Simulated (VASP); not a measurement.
InSb, 4 atoms in the cell. The cell holds a slab with vacuum, 4 atoms: a = 4.645 Å, b = 4.645 Å, c = 19.049 Å, α = 90.00°, β = 90.00°, γ = 120.00°.  This cell differs from its parent crystal: layers slid over each other.

- Program: VASP 6.6.1
- Task: single point
- Functional: PBE
- Dispersion: D3(BJ)
- Potentials or basis: VASP PAW PBE potentials, release 64 (In_d, Sb)
- Cutoff: 400 eV
- k mesh: 6 × 6 × 1
- Occupations: gaussian, width 0.05 eV
- Spin: no spin polarisation
- Dipole correction: yes
- Further INCAR settings: ALGO = Normal; EDIFF = 1e-06; NBANDS = 26; NELMDL = -8

Potentials or basis: VASP PAW PBE potentials, release 64 (In_d, Sb).

Command:

```bash
$ cat potpaw_PBE.64/In_d/POTCAR potpaw_PBE.64/Sb/POTCAR > POTCAR
$ mpirun -np 1 vasp_std > vasp.out
```

Hardware: 1 thread of AMD EPYC 9R45 96-Core Processor (Zen 5), with other jobs on the host.

**Question.** How long does it take, and how much memory?

**Answer.** It took 110 s on 1 thread of AMD EPYC 9R45 96-Core Processor (Zen 5) (shared host), peak memory 0.37 GiB. Counts: scf iterations 25, k points 20.
